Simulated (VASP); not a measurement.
# CrO2 (P-3m1) in VASP: a series of runs, part 2 of 2

VASP 6.6.1. Earlier steps stand in the parts before.

## (3) Single point, PBE, collinear spin, ferromagnetic start

INCAR reads:

```
PREC = Accurate ; ENCUT = 600
EDIFF = 1E-6 ; ISMEAR = 0
SIGMA = 0.1 ; LREAL = F
LASPH = T ; NELM = 200
ALGO = Normal ; ISIF = 2
LWAVE = F ; LCHARG = F
ISPIN = 2 ; MAGMOM = 0.91 0 0
LORBIT = 11 ; NUPDOWN = 1.0
LMAXMIX = 4 ; GGA = PE
NBANDS = 23 ; GGA_COMPAT = F
```

KPOINTS reads:

```
regular mesh
0
Gamma
  18 18 8
```

POSCAR reads:

```
CrO2
1.0
    2.8937217999      0.0000000000      0.0000000000
   -1.4468609000      2.5060365902      0.0000000000
    0.0000000000      0.0000000000      5.3431273234
Cr O
1 2
Direct
    0.0000000000      0.0000000000      0.0000000000
    0.3333333333      0.6666666667      0.1774269764
    0.6666666667      0.3333333333      0.8225730236
```

Potentials or basis: VASP PAW PBE potentials, release 64 (Cr_pv, O).

Started as:

```bash
> cat potpaw_PBE.64/Cr_pv/POTCAR potpaw_PBE.64/O/POTCAR > POTCAR
> mpirun -np 1 vasp_std > vasp.out
```

OUTCAR:

```text
PREC = Accurate
   ENCUT = 600
   EDIFF = 1E-6
   ISMEAR = 0
   LREAL = F
   LASPH = T
   NELM = 200
   ISIF = 2
   ISPIN = 2
   LORBIT = 11
   NUPDOWN = 1.0
   GGA = PE

 ion  position               nearest neighbor table
   1  0.000  0.000  0.000-   2 1.92   3 1.92   3 1.92   2 1.92   3 1.92   2 1.92
   2  0.333  0.667  0.177-   1 1.92   1 1.92   1 1.92
   3  0.667  0.333  0.823-   1 1.92   1 1.92   1 1.92

  LATTYP: Found a hexagonal cell.
 ALAT       =     2.8937217999
 C/A-ratio  =     1.8464550820

  Lattice vectors:

 A1 = (   2.8937217999,   0.0000000000,   0.0000000000)
 A2 = (  -1.4468609000,   2.5060365902,   0.0000000000)
 A3 = (   0.0000000000,   0.0000000000,   5.3431273234)

Analysis of symmetry for initial positions (statically):
=====================================================================
 Subroutine PRICEL returns:
 Original cell was already a primitive cell.

 Routine SETGRP: Setting up the symmetry group for a
 hexagonal supercell.

 Subroutine GETGRP returns: Found 12 space group operations
 (whereof 12 operations were pure point group operations)
 out of a pool of 24 trial point group operations.

The static configuration has the point symmetry D_3d.

Analysis of symmetry for dynamics (positions and initial velocities):
=====================================================================
 Subroutine PRICEL returns:
 Original cell was already a primitive cell.

 Routine SETGRP: Setting up the symmetry group for a
 hexagonal supercell.

 Subroutine GETGRP returns: Found 12 space group operations
 (whereof 12 operations were pure point group operations)
 out of a pool of 24 trial point group operations.

The dynamic configuration has the point symmetry D_3d.

Analysis of structural, dynamic, and magnetic symmetry:
=====================================================================
 Subroutine PRICEL returns:
 Original cell was already a primitive cell.

 Routine SETGRP: Setting up the symmetry group for a
 hexagonal supercell.

 Subroutine GETGRP returns: Found 12 space group operations
 (whereof 12 operations were pure point group operations)
 out of a pool of 24 trial point group operations.

The overall configuration has the point symmetry D_3d.

 Subroutine INISYM returns: Found 12 space group operations
 (whereof 12 operations are pure point group operations),
 and found     1 'primitive' translations

----------------------------------------------------------------------------------------

                                     Primitive cell

  volume of cell :      38.7471

  direct lattice vectors                    reciprocal lattice vectors
     2.893721800  0.000000000  0.000000000     0.345575722  0.199518236  0.000000000
    -1.446860900  2.506036590  0.000000000     0.000000000  0.399036472  0.000000000
     0.000000000  0.000000000  5.343127323     0.000000000  0.000000000  0.187156311

  length of vectors
     2.893721800  2.893721800  5.343127323     0.399036472  0.399036472  0.187156311

  position of ions in fractional coordinates (direct lattice)
     0.000000000  0.000000000  0.000000000
[... 72 lines left out ...]
   ISTART =      0    job   : 0-new  1-cont  2-samecut
   ICHARG =      2    charge: 1-file 2-atom 10-const
   ISPIN  =      2    spin polarized calculation?
   LNONCOLLINEAR =      F non collinear calculations
   LSORBIT =      F    spin-orbit coupling
   LASPH  =      T    aspherical Exc in radial PAW
   ENCUT  =  600.0 eV  44.10 Ry    6.64 a.u.   5.78  5.78 10.67*2*pi/ulx,y,z
   NELM   =    200;   NELMIN=  2; NELMDL= -5     # of ELM steps
   EDIFF  = 0.1E-05   stopping-criterion for ELM
   LREAL  =      F    real-space projection
   EDIFFG = 0.1E-04   stopping-criterion for IOM
   NSW    =      0    number of steps for IOM
   IBRION =     -1    ionic relax: 0-MD 1-quasi-New 2-CG
   NFREE  =      0    steps in history (QN), initial steepest desc. (CG)
   ISIF   =      2    stress and relaxation
   ISYM   =      2    0-nonsym 1-usesym 2-fastsym
   POTIM  = 0.5000    time-step for ionic-motion
   TEBEG  =    0.0;   TEEND  =   0.0 temperature during run
   PSTRESS=    0.0 pullay stress
   NELECT =      24.0000    total number of electrons
   NUPDOWN=       1.0000    fix difference up-down
   EMIN   =  10.00;   EMAX   =-10.00  energy-range for DOS
   EFERMI =   0.00;   METHOD = LEGACY
   ISMEAR =     0;   SIGMA  =   0.10  broadening in eV -4-tet -1-fermi 0-gaus
   EFERMI_NEDOS =   21; number of points for ismear=-14 and -15
   IALGO  =     38    algorithm
   IMIX   =      4    mixing-type and parameters
     AMIX     =   0.40;   BMIX     =  1.00
     AMIX_MAG =   1.60;   BMIX_MAG =  1.00
  volume/ion in A,a.u.               =      12.92        87.16
  Fermi-wavevector in a.u.,A,eV,Ry     =   1.395507  2.637126 26.496526  1.947440
  Thomas-Fermi vector in A             =   2.518952
   LORBIT       =     11    0 simple, 1 ext, 2 COOP (PROOUT), +10 PAW based schemes
   GGA     = PE    functional components
   LHFCALC =     F    Hartree Fock is set to
   AEXX    =    0.0000 exact exchange contribution
   IVDW    =     0    specifies the selected vdW correction
   LEPSILON=     F    determine dielectric tensor
   LRPA    =     F    only Hartree local field effects (RPA)
 spin polarized calculation
 Gauss-broadening in eV      SIGMA  =   0.10
  energy-cutoff  :      600.00
  volume of cell :       38.75
 maximum number of plane-waves:      1311
   NGX = 11   NGY = 11   NGZ = 21

 number of electron      24.0000001 magnetization       0.9999995

 Free energy of the ion-electron system (eV)
  ---------------------------------------------------
  ext. energy  EPLUGINS =         0.00000000
  ---------------------------------------------------
  free energy    TOTEN  =       -24.27318297 eV

  energy without entropy =      -24.26022573  energy(sigma->0) =      -24.26670435

 E-fermi :   2.6695     XC(G=0):  -9.6457

 val. band max:        2.6649377523   @ k =  -0.0556   0.3889   0.3750
 cond. band min:       2.2879088649   @ k =  -0.1111   0.5000   0.2500
 fundamental gap:     -0.3770288874
 Fermi energy:         2.2845474827

 spin component 1

 k-point     1 :       0.0000    0.0000    0.0000
  band No.  band energies     occupation
      1     -42.1814      1.00000
      2     -42.1814      1.00000
      3     -41.7607      1.00000
      4     -17.3826      1.00000
      5     -15.3093      1.00000
      6      -3.4659      1.00000
[... 613 lines left out ...]
     22      18.3521      0.00000
     23      18.8808      0.00000

 [... further k-points ...]

 spin component 2

 k-point     1 :       0.0000    0.0000    0.0000
  band No.  band energies     occupation
      1     -41.3283      1.00000
      2     -40.8309      1.00000
      3     -40.8309      1.00000
      4     -17.3560      1.00000
      5     -15.3103      1.00000
      6      -3.5011      1.00000
[... 613 lines left out ...]
     22      18.5621      0.00000
     23      19.1723      0.00000

 [... further k-points ...]

------------------------ aborting loop because EDIFF is reached ----------------------------------------

  FORCE on cell =-STRESS in cart. coord.  units (eV):
  Direction    XX          YY          ZZ          XY          YZ          ZX
  --------------------------------------------------------------------------------------
  -------------------------------------------------------------------------------------
  Total       -0.4064292     -0.4064292      0.2071749      0.0000000      0.0000000      0.0000000
  in kB      -16.8056666    -16.8056666      8.5665900      0.0000000      0.0000000      0.0000000
  external PRESSURE =      -8.3482477 kB  Pullay stress =       0.0000000 kB

 VOLUME and BASIS-vectors are now :
 -----------------------------------------------------------------------------
  energy-cutoff  :      600.00
  volume of cell :       38.75
      direct lattice vectors                 reciprocal lattice vectors
     2.893721800  0.000000000  0.000000000     0.345575722  0.199518236  0.000000000
    -1.446860900  2.506036590  0.000000000     0.000000000  0.399036472  0.000000000
     0.000000000  0.000000000  5.343127323     0.000000000  0.000000000  0.187156311

 POSITION                                       TOTAL-FORCE (eV/Angst)
 -----------------------------------------------------------------------------------
      0.00000      0.00000      0.00000         0.000000      0.000000      0.000000
     -0.00000      1.67069      0.94801        -0.000000      0.000000      0.151736
      1.44686      0.83535      4.39511         0.000000      0.000000     -0.151736
 -----------------------------------------------------------------------------------
    total drift:                                0.000000     -0.000000      0.000000

  FREE ENERGIE OF THE ION-ELECTRON SYSTEM (eV)
  ---------------------------------------------------
  free  energy   TOTEN  =       -24.2731829709 eV

  energy  without entropy=      -24.2602257317  energy(sigma->0) =      -24.26670435

 total charge

# of ion       s       p       d       tot
------------------------------------------
    1        0.365   6.444   4.065  10.875
    2        1.577   3.419   0.000   4.997
    3        1.577   3.419   0.000   4.997
--------------------------------------------------
tot          3.520  13.283   4.065  20.868

 magnetization (x)

# of ion       s       p       d       tot
------------------------------------------
    1        0.022   0.009   0.959   0.989
    2        0.000  -0.005   0.000  -0.005
    3        0.000  -0.005   0.000  -0.005
--------------------------------------------------
tot          0.023  -0.002   0.959   0.980
```

stdout:

```text
POSCAR found type information on POSCAR CrO
 POSCAR found :  2 types and       3 ions
 scaLAPACK will be used
 LDA part: xc-table for (Slater+PW92), standard interpolation
 POSCAR, INCAR and KPOINTS ok, starting setup
 FFT: planning ... GRIDC
 FFT: planning ... GRID_SOFT
 FFT: planning ... GRID
 WAVECAR not read
 entering main loop
```

Wall time 21 min (1 thread of Oxide Virtual Turin-like, shared host); peak memory 0.48 GiB.

Results:

```yaml
Free_energy: -24.2732 eV
Pressure: -0.8 GPa
Largest_force: 0.152 eV/Å
Net_moment: 1.00 μB per cell
Site_moments: Cr +0.99; O -0.01 μB
Valence_electrons_inside_the_program's_atomic_spheres: Cr 10.88; O 5.00
```

Forces in eV/Å, atoms in the order of the input:
```
Cr   0.000  0.000  0.000
O    0.000  0.000  0.152
O    0.000  0.000 -0.152
```

Caveat: the total moment is fixed, so each spin has its own Fermi level and the state may be an excited one; a cell with one magnetic atom can't hold antiferromagnetic order, which such compounds often take.
